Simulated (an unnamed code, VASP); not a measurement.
One calculation of BAuCl, two programs

INCAR

```
SYSTEM = BAuCl
ALGO = Normal ; EDIFF = 1E-7
EDIFFG = -0.01 ; ENCUT = 560
GGA = PE ; GGA_COMPAT = .FALSE.
IBRION = 2 ; ISIF = 3
ISMEAR = -1 ; ISYM = 0
LASPH = .TRUE. ; LCHARG = .FALSE.
LREAL = .FALSE. ; LWAVE = .FALSE.
NELM = 120 ; NELMIN = 4
NSW = 60 ; PREC = Accurate
SIGMA = 0.1
```

The input KPOINTS:

```
k-points
0
G
  5 5 5
  0 0 0
```

POSCAR

```
BAuCl
1.0
    3.8908470000      0.0000000000      0.0000000000
   -1.9454230000      3.3695740000      0.0000000000
    0.0000000000      0.0000000000      3.8031660000
Au Cl B
1 1 1
Direct
    0.6667000000      0.3333000000      0.5000000000
    0.0000000000      0.0000000000      0.0000000000
    0.3333000000      0.6667000000      0.5000000000
```

Input for the unnamed code:

```yaml
crystal:
  lattice:
    - [3.890847, 0.0, 0.0]
    - [-1.945423, 3.369574, 0.0]
    - [0.0, 0.0, 3.803166]
  atoms:
    - { symbol: Au, position: [0.6667, 0.3333, 0.5] }
    - { symbol: Cl, position: [0.0, 0.0, 0.0] }
    - { symbol: B, position: [0.3333, 0.6667, 0.5] }
  symmetry: { detect: false }
kpoints:
  mp_grid: { grid: [5, 5, 5], shift: [0, 0, 0] }
magnetization:
  spin_polarized: false
scf:
  occupations: { method: fermi_dirac }
hamiltonian:
  pseudopotentials: { kind: paw }
  xc: pbe
basis:
  ecutwfc: 420
output:
  forces: true
  stress: true
  eigenvalues: true
  write_density: true
  write_potential: true
  elf: true
  volumetric_format: npy
relax:
  max_steps: 40
  cell: {}
```

Alike in both runs: task relaxation of cell and atoms; functional PBE; k mesh 5 × 5 × 5; no spin polarisation.

|  | VASP | unnamed code |
| --- | --- | --- |
| version | VASP 6.6.1 | unnamed code |
| potentials or method | VASP PAW PBE potentials, release 64 (Au_sv_GW, Cl, B) | PAW plane waves |
| plane-wave cutoff (eV) | 560 | 420 |
| occupations | fermi-dirac, width 0.1 eV | fermi-dirac |
| valence electrons in the cell | 29 | 29 |

|  | VASP | unnamed code | unnamed code less VASP |
| --- | --- | --- | --- |
| gap on the k mesh at the Fermi level, each at its own relaxed structure (eV) | none | none | - |
| relaxed volume (Å³/atom) | 18.36 | 20.69 | +2.328 |
| relaxed length of the cell vector where the two differ most in proportion (Å) | 4.717 | 5.985 | +1.2682 |

A gap of «none» marks a metal or a gap that the smearing closes. The unnamed code's warnings: relaxation start displaced.

The k mesh is coarse, so the values compare programs but aren't converged. Neither program's run includes spin-orbit coupling.

Cost of the runs:

|  | unnamed code | VASP |
| --- | --- | --- |
| wall time | 275 s | not given |
| run on | 1 thread | 1 core |
| processor | Arm Neoverse V1 | Intel Xeon Platinum 8259CL (Skylake/Cascade Lake) |
| launch command | `dft run input.yaml --threads 1 --pin off --max-ram 2560MiB --backend cpu --events-out ev --progress --plain --runs-dir out` | `mpirun -np 1 vasp_std > vasp.out` |

Each run was timed once on a shared host, so it is rough. The unnamed code's time covers its whole relaxation, of 33 steps. The unnamed code was a development build. These times show the scale of the cost.
